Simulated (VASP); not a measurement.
Set up this calculation in VASP 6.6.1, as the native input.

| Property | Result |
| --- | --- |
| Task | electric field gradients |
| Functional | r2SCAN |
| Potentials or basis | VASP PAW PBE potentials, release 64 (Sr_sv, Ca_sv, Te, O) |
| Cutoff | 520 eV |
| k mesh | 5 × 4 × 3 |
| Occupations | fermi-dirac, width 0.02 eV |
| Spin | no spin polarisation |
| Dipole correction | no |
| Further INCAR settings | LREAL = Auto; ALGO = Normal; EDIFF = 1e-08; NBANDS = 88 |

The system is Sr2CaTeO6.

```xyz
20
Lattice="5.7406 0.0000 0.0000 0.0000 5.7786 0.0000 -5.7130 0.0000 8.1344" Properties=species:S:1:pos:R:3 pbc="T T T"
Sr   -2.8052    2.6860    6.1009
Sr   -0.0237    5.5753    6.1007
Sr    2.8328    3.0926    2.0335
Sr    0.0513    0.2033    2.0337
Ca    0.0000    2.8893    0.0000
Ca   -2.8565    0.0000    4.0672
Te    2.8703    0.0000    0.0000
Te    0.0138    2.8893    4.0672
O     1.7905    1.5394    0.3482
O     1.0936    4.4287    3.7190
O    -1.7629    4.2392    7.7862
O    -1.0660    1.3499    4.4154
O     1.3527    4.6630    0.3097
O     1.5314    1.7737    3.7575
O    -1.3251    1.1156    7.8247
O    -1.5038    4.0049    4.3769
O    -3.2867    0.1252    6.2815
O     0.4578    3.0145    5.9202
O     3.3143    5.6534    1.8530
O    -0.4302    2.7641    2.2142
```

One way to write it, as run:

POSCAR

```
Sr2CaTeO6
1.0
    5.7406083180      0.0000000000      0.0000000000
    0.0000000000      5.7785907158      0.0000000000
   -5.7129945354      0.0000000000      8.1344325053
Sr Ca Te O
4 2 2 12
Direct
    0.2577433417      0.4648128190      0.7500120198
    0.7422566583      0.9648128190      0.7499879802
    0.7422566583      0.5351871810      0.2499879802
    0.2577433417      0.0351871810      0.2500120198
    0.0000000000      0.5000000000      0.0000000000
    0.0000000000      0.0000000000      0.5000000000
    0.5000000000      0.0000000000      0.0000000000
    0.5000000000      0.5000000000      0.5000000000
    0.3544983160      0.2663905490      0.0428077263
    0.6455016840      0.7663905490      0.4571922737
    0.6455016840      0.7336094510      0.9571922737
    0.3544983160      0.2336094510      0.5428077263
    0.2735302032      0.8069481822      0.0380753606
    0.7264697968      0.3069481822      0.4619246394
    0.7264697968      0.1930518178      0.9619246394
    0.2735302032      0.6930518178      0.5380753606
    0.1959646940      0.0216686192      0.7722058161
    0.8040353060      0.5216686192      0.7277941839
    0.8040353060      0.9783313808      0.2277941839
    0.1959646940      0.4783313808      0.2722058161
```

INCAR.step1

```
PREC = Accurate ; ENCUT = 520
ISMEAR = -1 ; SIGMA = 0.02
LREAL = Auto ; LASPH = T
NELM = 100 ; NBANDS = 88
GGA = PE ; ALGO = Normal
EDIFF = 1E-4 ; LWAVE = T
LCHARG = F
```

INCAR.step2

```
PREC = Accurate ; ENCUT = 520
EDIFF = 1E-8 ; ISMEAR = -1
SIGMA = 0.02 ; LREAL = Auto
LASPH = T ; NELM = 100
ALGO = Normal ; ISIF = 2
LWAVE = F ; LCHARG = F
METAGGA = R2SCAN ; LMIXTAU = T
LEFG = T ; NBANDS = 88
ISTART = 1
```

KPOINTS

```
regular mesh
0
Gamma
  5 4 3
```

Potentials or basis: VASP PAW PBE potentials, release 64 (Sr_sv, Ca_sv, Te, O).

Run with:

```sh
$ cat potpaw_PBE.64/Sr_sv/POTCAR potpaw_PBE.64/Ca_sv/POTCAR potpaw_PBE.64/Te/POTCAR potpaw_PBE.64/O/POTCAR > POTCAR
$ cp INCAR.step1 INCAR
$ mpirun -np 1 vasp_std > vasp.out
$ cp INCAR.step2 INCAR
$ mpirun -np 1 vasp_std > vasp.out
```

Results of the run:

| Property | Result |
| --- | --- |
| Pressure | 5.3 GPa |
| Largest force | 0.201 eV/Å |
| Band gap on the k mesh | 4.69 eV (least direct gap 4.74 eV) |
| Largest electric field gradient by atom | Sr -48.3; Ca +4.6; Te -9.0; O +96.1, +95.2, +96.4 (each value once) V/Å² |

Caveat: the cell stands under pressure; without QUAD_EFG the Cq values of the log hold for a quadrupole moment of 1 mb, not for the nuclei; the PAW data sets were made with another functional, which shifts forces and pressure a little; spin-orbit coupling is left out, which moves the levels of the heavy elements.

Run time: 35 min on 1 thread of Intel(R) Xeon(R) 6975P-C (Granite Rapids), on a shared host, peak memory 0.7 GiB.
